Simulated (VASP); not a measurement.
# TiS2 in VASP: relaxation of the atoms with PBE+D3(BJ)

Aim: the relaxation of the atoms of TiS2 with PBE+D3(BJ).

Everything below comes from runs of VASP 6.6.1. Logs are shortened: lines on timing, memory, paths and dates and some standing lists are left out, and cuts for length are marked.

## 1. The cell of the first run

The cell holds a slab with vacuum, 3 atoms: a = 3.368 Å, b = 3.368 Å, c = 19.866 Å, α = 90.00°, β = 90.00°, γ = 120.00°.

## 2. Relaxation of the atoms, PBE+D3(BJ)

Input file INCAR:

```
PREC = Accurate
ENCUT = 450
EDIFF = 1E-7
ISMEAR = 0
SIGMA = 0.05
LREAL = F
LASPH = T
NELM = 120
ALGO = Normal
ISIF = 2
LWAVE = F
LCHARG = F
LDIPOL = T
IDIPOL = 3
DIPOL = 0.5 0.5 0.500
GGA = PE
IVDW = 12
IBRION = 2
NSW = 60
EDIFFG = -0.04
GGA_COMPAT = F
NELMIN = 4
NELMDL = -8
```

Input file KPOINTS:

```
regular mesh
0
Gamma
  9 9 1
```

Input file POSCAR:

```
TiS2
1.0
    3.3684369885      0.0000000000      0.0000000000
   -1.6842184943      2.9171520031      0.0000000000
    0.0000000000      0.0000000000     19.8663547210
Ti S
1 2
Direct
    0.0000000000      0.0000000000      0.4999999999
    0.3333333333      0.6666666667      0.5721409328
    0.6666666667      0.3333333333      0.4278590672
```

Potentials or basis: VASP PAW PBE potentials, release 64 (Ti_sv, S).

Launch:

```sh
> cat potpaw_PBE.64/Ti_sv/POTCAR potpaw_PBE.64/S/POTCAR > POTCAR
> mpirun -np 1 vasp_std > vasp.out
```

OUTCAR:

```text
PREC = Accurate
   ENCUT = 450
   EDIFF = 1E-7
   ISMEAR = 0
   LREAL = F
   LASPH = T
   NELM = 120
   ISIF = 2
   GGA = PE
   IVDW = 12
   IBRION = 2
   NSW = 60
   EDIFFG = -0.04
   NELMIN = 4
   NELMDL = -8
 IVDW          = 12

 ion  position               nearest neighbor table
   1  0.000  0.000  0.500-   3 2.42   3 2.42   3 2.42   2 2.42   2 2.42   2 2.42
   2  0.333  0.667  0.572-   1 2.42   1 2.42   1 2.42
   3  0.667  0.333  0.428-   1 2.42   1 2.42   1 2.42

  LATTYP: Found a hexagonal cell.
 ALAT       =     3.3684369885
 C/A-ratio  =     5.8977961556

  Lattice vectors:

 A1 = (   3.3684369885,   0.0000000000,   0.0000000000)
 A2 = (  -1.6842184943,   2.9171520031,   0.0000000000)
 A3 = (   0.0000000000,   0.0000000000,  19.8663547210)

Analysis of symmetry for initial positions (statically):
=====================================================================
 Subroutine PRICEL returns:
 Original cell was already a primitive cell.

 Routine SETGRP: Setting up the symmetry group for a
 hexagonal supercell.

 Subroutine GETGRP returns: Found 12 space group operations
 (whereof 12 operations were pure point group operations)
 out of a pool of 24 trial point group operations.

The static configuration has the point symmetry D_3d.

Analysis of symmetry for dynamics (positions and initial velocities):
=====================================================================
 Subroutine PRICEL returns:
 Original cell was already a primitive cell.

 Routine SETGRP: Setting up the symmetry group for a
 hexagonal supercell.

 Subroutine GETGRP returns: Found 12 space group operations
 (whereof 12 operations were pure point group operations)
 out of a pool of 24 trial point group operations.

The dynamic configuration has the point symmetry D_3d.

 Subroutine INISYM returns: Found 12 space group operations
 (whereof 12 operations are pure point group operations),
 and found     1 'primitive' translations

----------------------------------------------------------------------------------------

                                     Primitive cell

  volume of cell :     195.2116

  direct lattice vectors                    reciprocal lattice vectors
     3.368436989  0.000000000  0.000000000     0.296873596  0.171400050  0.000000000
    -1.684218494  2.917152003  0.000000000     0.000000000  0.342800101  0.000000000
     0.000000000  0.000000000 19.866354721     0.000000000  0.000000000  0.050336361
[... 82 lines left out ...]
   TEBEG  =    0.0;   TEEND  =   0.0 temperature during run
   PSTRESS=    0.0 pullay stress
   NELECT =      24.0000    total number of electrons
   NUPDOWN=      -1.0000    fix difference up-down
   EMIN   =  10.00;   EMAX   =-10.00  energy-range for DOS
   EFERMI =   0.00;   METHOD = LEGACY
   ISMEAR =     0;   SIGMA  =   0.05  broadening in eV -4-tet -1-fermi 0-gaus
   EFERMI_NEDOS =   21; number of points for ismear=-14 and -15
   IALGO  =     38    algorithm
   IMIX   =      4    mixing-type and parameters
     AMIX     =   0.40;   BMIX     =  1.00
     AMIX_MAG =   1.60;   BMIX_MAG =  1.00
  volume/ion in A,a.u.               =      65.07       439.12
  Fermi-wavevector in a.u.,A,eV,Ry     =   0.814036  1.538304  9.015953  0.662654
  Thomas-Fermi vector in A             =   1.923869
   LORBIT       =      0    0 simple, 1 ext, 2 COOP (PROOUT), +10 PAW based schemes
   GGA     = PE    functional components
   LHFCALC =     F    Hartree Fock is set to
   AEXX    =    0.0000 exact exchange contribution
   IVDW    =    12    specifies the selected vdW correction
   LEPSILON=     F    determine dielectric tensor
   LRPA    =     F    only Hartree local field effects (RPA)
 conjugate gradient relaxation of ions
 non-spin polarized calculation
 Gauss-broadening in eV      SIGMA  =   0.05
  energy-cutoff  :      450.00
  volume of cell :      195.21
 maximum number of plane-waves:      4254
 NGX is ok and might be reduce to    24
   NGX = 11   NGY = 11   NGZ = 69

 dipolmoment           0.000000      0.000000     -0.000000 electrons x Angstroem

 number of electron      24.0000002 magnetization

 dipolmoment           0.000000      0.000000      0.000000 electrons x Angstroem

 Free energy of the ion-electron system (eV)
  ---------------------------------------------------
  ext. energy  EPLUGINS =         0.00000000
  ---------------------------------------------------
  free energy    TOTEN  =       -19.94164634 eV

  energy without entropy =      -19.93965295  energy(sigma->0) =      -19.94064964

 E-fermi :  -2.4240     XC(G=0):  -3.4500

 val. band max:       -2.9486524731   @ k =   0.1111   0.0000   0.0000
 cond. band min:      -2.4079017582   @ k =   0.4444   0.0000   0.0000
 fundamental gap:      0.5407507149
 Fermi energy:        -2.4240223240

 k-point     1 :       0.0000    0.0000    0.0000
  band No.  band energies     occupation
      1     -60.0730      2.00000
      2     -36.3044      2.00000
      3     -36.2516      2.00000
      4     -36.2516      2.00000
      5     -16.0874      2.00000
      6     -14.8840      2.00000
[... 205 lines left out ...]
      3     -36.3522      2.00000
      4     -36.2713      2.00000
      5     -14.3093      2.00000
      6     -14.3093      2.00000
[... 8 lines left out ...]
     15      -0.7815      0.00000
     16       0.8544      0.00000

------------------------ aborting loop because EDIFF is reached ----------------------------------------

 vacuum level on the upper side and lower side of the slab       (xc-potential included)        -0.097        -0.097

 Edisp (eV)   -0.83383

 E8    (eV) :    -0.3624

  FORCE on cell =-STRESS in cart. coord.  units (eV):
  Direction    XX          YY          ZZ          XY          YZ          ZX
  --------------------------------------------------------------------------------------
  -------------------------------------------------------------------------------------
  Total      -0.12694    -0.12694     0.00317     0.00000    -0.00000    -0.00000
  in kB      -1.04181    -1.04181     0.02603     0.00000    -0.00000    -0.00000
  external pressure =       -0.69 kB  Pullay stress =        0.00 kB

 VOLUME and BASIS-vectors are now :
 -----------------------------------------------------------------------------
  energy-cutoff  :      450.00
  volume of cell :      195.21
      direct lattice vectors                 reciprocal lattice vectors
     3.368436989  0.000000000  0.000000000     0.296873596  0.171400050  0.000000000
    -1.684218494  2.917152003  0.000000000     0.000000000  0.342800101  0.000000000
     0.000000000  0.000000000 19.866354721     0.000000000  0.000000000  0.050336361

 POSITION                                       TOTAL-FORCE (eV/Angst)
 -----------------------------------------------------------------------------------
      0.00000      0.00000      9.93318        -0.000000     -0.000000      0.000000
     -0.00000      1.94477     11.36635         0.000000      0.000000      0.022031
      1.68422      0.97238      8.50000        -0.000000     -0.000000     -0.022031
 -----------------------------------------------------------------------------------
    total drift:                               -0.000000      0.000000      0.000006

  FREE ENERGIE OF THE ION-ELECTRON SYSTEM (eV)
  ---------------------------------------------------
  free  energy   TOTEN  =       -20.7754755506 eV

  energy  without entropy=      -20.7734821609  energy(sigma->0) =      -20.77447886

 reached required accuracy - stopping structural energy minimisation

 vacuum level on the upper side and lower side of the slab         3.208         3.208
```

OSZICAR:

```text
N       E                     dE             d eps       ncg     rms          rms(c)
DAV:   1     0.179133211513E+03    0.17913E+03   -0.11036E+04   472   0.110E+03
DAV:   2     0.240105126119E+01   -0.17673E+03   -0.17515E+03   496   0.284E+02
DAV:   3    -0.224962385626E+02   -0.24897E+02   -0.24535E+02   672   0.976E+01
[... 21 lines left out ...]
DAV:  25    -0.199416406223E+02   -0.22595E-05   -0.28585E-07   384   0.494E-03    0.173E-03
DAV:  26    -0.199416444473E+02   -0.38249E-05   -0.17023E-07   360   0.199E-03    0.747E-04
DAV:  27    -0.199416458502E+02   -0.14030E-05   -0.43830E-08   320   0.768E-04    0.482E-04
DAV:  28    -0.199416462912E+02   -0.44093E-06   -0.12229E-08   288   0.683E-04    0.158E-04
DAV:  29    -0.199416463362E+02   -0.45084E-07   -0.13360E-09   208   0.236E-04
   1 F= -.20775476E+02 E0= -.20774479E+02  d E =-.207755E+02
```

CONTCAR:

```text
TiS2
   1.00000000000000
     3.3684369885000001    0.0000000000000000    0.0000000000000000
    -1.6842184943000000    2.9171520031000000    0.0000000000000000
     0.0000000000000000    0.0000000000000000   19.8663547210000004
  Ti              S
     1     2
Direct
     0.0000000000000000    0.0000000000000000    0.4999999998999982
     0.3333333332999970    0.6666666667000030    0.5721409327999964
     0.6666666667000030    0.3333333332999970    0.4278590672000036

  0.00000000E+00  0.00000000E+00  0.00000000E+00
  0.00000000E+00  0.00000000E+00  0.00000000E+00
  0.00000000E+00  0.00000000E+00  0.00000000E+00
```

Run time: 1.7 min. Hardware: 1 thread of AMD EPYC 9755, shared host; peak memory 0.24 GiB.

What came out:

* Free energy: -20.7755 eV
* Largest force after relaxing: 0.022 eV/Å
* Band gap on the k mesh: zero (bands 12 and 13 overlap by 0.05 eV)
* Dispersion energy per atom: -0.278 eV

Forces in eV/Å, atoms in the order of the input:
```
Ti   0.000  0.000  0.000
S    0.000  0.000  0.022
S    0.000  0.000 -0.022
```

Final structure:
```yaml
crystal:
  lattice:
    - [3.36844, 0.00000, 0.00000]
    - [-1.68422, 2.91715, 0.00000]
    - [0.00000, 0.00000, 19.86635]
  atoms:
    - { symbol: Ti, position: [0.00000, 0.00000, 0.50000] }
    - { symbol: S, position: [0.33333, 0.66667, 0.57214] }
    - { symbol: S, position: [0.66667, 0.33333, 0.42786] }
```

Caveat: the relaxation stopped at its first step, so nothing moved.

The gap in the log of VASP goes by the Fermi energy; the results here count the filled bands.